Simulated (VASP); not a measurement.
# GaAs: single point with PBE

Crystal: GaAs.

```
CELL_PARAMETERS angstrom
-0.02701 2.83440 2.83440
2.83440 -0.02701 2.83440
2.83440 2.83440 -0.02701
ATOMIC_POSITIONS crystal
Ga 0.99940 0.99940 0.99940
As 0.25060 0.25060 0.25060
```

This cell differs from its parent crystal: epitaxial 111 strain +1.0%.

```yaml
Program: VASP 6.6.1
Task: single point
Functional: PBE
Potentials_or_basis: VASP PAW PBE potentials, release 64 (Ga_d, As_d)
Cutoff: 510 eV
k_mesh: 8 × 8 × 8
Occupations: fermi-dirac, width 0.02 eV
Spin: no spin polarisation
Dipole_correction: no
Further_INCAR_settings: ALGO = Normal; EDIFF = 1e-06; NBANDS = 21
```

- Pressure: 1.6 GPa
- Largest force: 0.012 eV/Å
- Band gap on the k mesh: 0.29 eV

Forces on the atoms (eV/Å):
```
Ga  -0.007 -0.007 -0.007
As   0.007  0.007  0.007
```

Stress tensor (GPa, compression positive):
```
1.62 0.52 0.52
0.52 1.62 0.52
0.52 0.52 1.62
```

Levels at points of the mesh, in eV from the valence-band top:
```tsv
k point	band 10	band 11	band 12	band 13	band 14	band 15	band 16	band 17	band 18	band 19
(0.00, 0.00, 0.00)	-14.75	-12.63	-0.09	-0.09	0.00	0.29	3.62	3.62	3.78	7.47
(0.50, 0.00, 0.00)	-14.75	-10.95	-6.58	-1.17	-1.12	0.92	4.57	4.63	7.70	10.14
(0.50, 0.50, 0.00)	-14.74	-10.23	-6.77	-2.71	-2.60	1.42	1.64	9.89	9.96	10.75
(0.50, 0.50, 0.50)	-14.75	-10.88	-6.55	-1.23	-1.23	0.75	4.51	4.51	7.60	10.26
```

It took 27 s on 1 thread of Intel(R) Xeon(R) 6975P-C (Granite Rapids), on a shared host, peak memory 0.2 GiB.

Caveat: the cell differs from its parent crystal (epitaxial 111 strain +1.0%); semilocal functionals underestimate gaps, and a narrow one can read as zero. A k mesh can miss the band edges.
